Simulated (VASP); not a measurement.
Here is a VASP 6.6.1 calculation.

The input INCAR:

```
PREC = Accurate
ENCUT = 520
EDIFF = 1E-6
ISMEAR = 0
SIGMA = 0.05
LREAL = False
LASPH = True
NELM = 60
ALGO = Normal
ISIF = 2
LWAVE = False
LCHARG = False
GGA = PE
NBANDS = 15
```

File KPOINTS:

```
regular mesh
0
Gamma
  8 8 8
```

The input POSCAR:

```
KF
1.0
    0.0289614189      2.7105742814      2.7105742814
    2.7105742814      0.0289614189      2.7105742814
    2.7105742814      2.7105742814      0.0289614189
K F
1 1
Direct
    0.0000000000      0.0000000000      0.0000000000
    0.5000000000      0.5000000000      0.5000000000
```

Potentials or basis: VASP PAW PBE potentials, release 64 (K_sv, F).

Command:

```sh
$ cat potpaw_PBE.64/K_sv/POTCAR potpaw_PBE.64/F/POTCAR > POTCAR
$ mpirun -np 1 vasp_std > vasp.out
```

Predict the band gap on the k mesh.

6.02 eV.

Predict the pressure.

0.5 GPa.

Stress tensor (GPa, compression positive):
```
 0.50 -0.15 -0.15
-0.15  0.50 -0.15
-0.15 -0.15  0.50
```

A k mesh can miss the band edges.

The PBE single point behind this (2 atoms in its input) took 32 s (wall time) on one MPI rank of Intel Xeon Platinum 8259CL (Skylake/Cascade Lake). The host was shared, so the time is rough.
